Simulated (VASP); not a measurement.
Set up this calculation in VASP 6.6.1, as the native input.

```yaml
Task: relaxation of cell and atoms
Functional: PBEsol
Dispersion: D3(BJ)
Potentials_or_basis: VASP PAW PBE potentials, release 64 (P)
Cutoff: 500 eV
k_mesh: 18 × 18 × 18
Occupations: gaussian, width 0.1 eV
Spin: no spin polarisation
Target_pressure: 12.5 GPa
Dipole_correction: no
Further_INCAR_settings: ALGO = Normal; EDIFF = 1e-07; IBRION = 2; EDIFFG = -0.004; NSW = 70; ISIF = 3
```

The structure of P lies in POSCAR:

```
P
1.0
    2.3311665686      0.0000000000      0.0000000000
    0.0000000000      2.3311665686      0.0000000000
    0.0000000000      0.0000000000      2.3311665686
P
1
Direct
    0.0000000000      0.0000000000      0.0000000000
```

This isn't the form of P at room conditions, which is orthorhombic.

One way to write it, as run:

INCAR

```
PREC = Accurate ; ENCUT = 500
EDIFF = 1E-7 ; ISMEAR = 0
SIGMA = 0.1 ; LREAL = False
LASPH = True ; NELM = 120
ALGO = Normal ; ISIF = 3
LWAVE = False ; LCHARG = False
GGA = PS ; IVDW = 12
IBRION = 2 ; NSW = 70
EDIFFG = -0.004 ; PSTRESS = 125.0
GGA_COMPAT = False ; NELMIN = 4
```

KPOINTS

```
regular mesh
0
Gamma
  18 18 18
```

Potentials or basis: VASP PAW PBE potentials, release 64 (P).

Command:

```console
$ cat potpaw_PBE.64/P/POTCAR > POTCAR
$ mpirun -np 1 vasp_std > vasp.out
```

It gave:

```json
{"Relaxed volume": "12.68 Å³/atom", "Relaxed cell": "a = 2.332 Å, b = 2.332 Å, c = 2.332 Å, α = 90.00°, β = 90.00°, γ = 90.00°", "Space group after relaxing (to 0.1 Å)": "Pm-3m (No. 221)", "Energy change on relaxing (the run minimises the enthalpy)": "-0.6 meV/atom", "Ionic steps": "3", "Pressure after relaxing": "12.5 GPa", "Band gap on the k mesh": "zero (an odd number of electrons rules out a gap without spin polarisation)", "Dispersion energy per atom": "-0.448 eV"}
```

Caveat: the cell is relaxed towards a set pressure, so the run minimises the enthalpy, not the energy; the PAW data sets were made with another functional, which shifts forces and pressure a little; an odd number of electrons without spin polarisation forces a metal; a magnetic or distorted state may lie lower.

Wall time 33 s on 1 thread of Intel(R) Xeon(R) Processor (Emerald Rapids), on a shared host, peak memory 0.13 GiB.
